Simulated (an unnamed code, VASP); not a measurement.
TiAl in VASP and in the unnamed code

File INCAR:

```
SYSTEM = TiAl
ALGO = Fast
EDIFF = 1E-6
ENCUT = 520
GGA = PS
ISIF = 2
ISMEAR = 0
LASPH = .TRUE.
LCHARG = .FALSE.
LREAL = .FALSE.
LWAVE = .FALSE.
NBANDS = 14
NELM = 80
PREC = Accurate
SIGMA = 0.15
```

Contents of KPOINTS:

```
k-points
0
G
  24 24 14
  0 0 0
```

File POSCAR:

```
TiAl
1.0
    2.7339084333      0.0000000000      0.0000000000
   -1.3669542166      2.3676341549      0.0000000000
    0.0000000000      0.0000000000      4.6199447394
Ti Al
1 1
Direct
    0.0000000000      0.0000000000      0.0000000000
    0.3333333333      0.6666666667      0.5000000000
```

Input for the unnamed code:

```yaml
crystal:
  lattice:
    - [2.7339084333, 0.0, 0.0]
    - [-1.3669542166, 2.3676341549, 0.0]
    - [0.0, 0.0, 4.6199447394]
  atoms:
    - { symbol: Ti, position: [0.0, 0.0, 0.0] }
    - { symbol: Al, position: [0.3333333333, 0.6666666667, 0.5] }
basis:
  ecutwfc: 420
kpoints:
  mp_grid: { grid: [24, 24, 14] }
hamiltonian:
  xc: pbesol
scf:
  occupations: { method: gaussian, width: 0.15 }
output:
  forces: true
  stress: true
  eigenvalues: true
```

Change from the starting cell: strain -0.040 along x and y, +0.000 along z, atoms carried along.

Alike in both runs: task single point; functional PBEsol; k mesh 24 × 24 × 14; occupations gaussian, width 0.15 eV; no spin polarisation.

|  | VASP | unnamed code |
| --- | --- | --- |
| version | VASP 6.6.1 | unnamed code |
| potentials or method | VASP PAW PBE potentials, release 64 (Ti_sv, Al) | scalar-relativistic, plane waves, PAW |
| plane-wave cutoff (eV) | 520 | 420 |
| valence electrons in the cell | 15 | 15 |

```csv
,VASP,unnamed code,unnamed code less VASP
gap on the k mesh at the Fermi level (eV),none,none,-
pressure (GPa),10.0,10.1,+0.06
"traceless stress, the component that is largest in VASP (GPa)",-4.17,-4.25,-0.083
```

VASP's potentials were made for PBE, not for PBEsol. A gap of «none» marks a metal or a gap that the smearing closes. With one functional, cell and mesh, what is left measures potentials, basis and numerics.

Time and hardware:

|  | VASP | unnamed code |
| --- | --- | --- |
| wall time | not given | 3.6 s |
| run on | 1 core | 2 threads |
| processor | Intel Xeon 6975P-C (Granite Rapids) | Intel Xeon 6975P-C (Granite Rapids) |
| launch command | `mpirun -np 1 vasp_std > vasp.out` | `dft run input.yaml --threads 2 --pin off --max-ram 5120MiB --backend cpu --events-out ev --progress --plain --runs-dir out` |

Each run was timed once on a shared host, so it is rough. A run may also have computed things that aren't shown. The unnamed code was a development build.
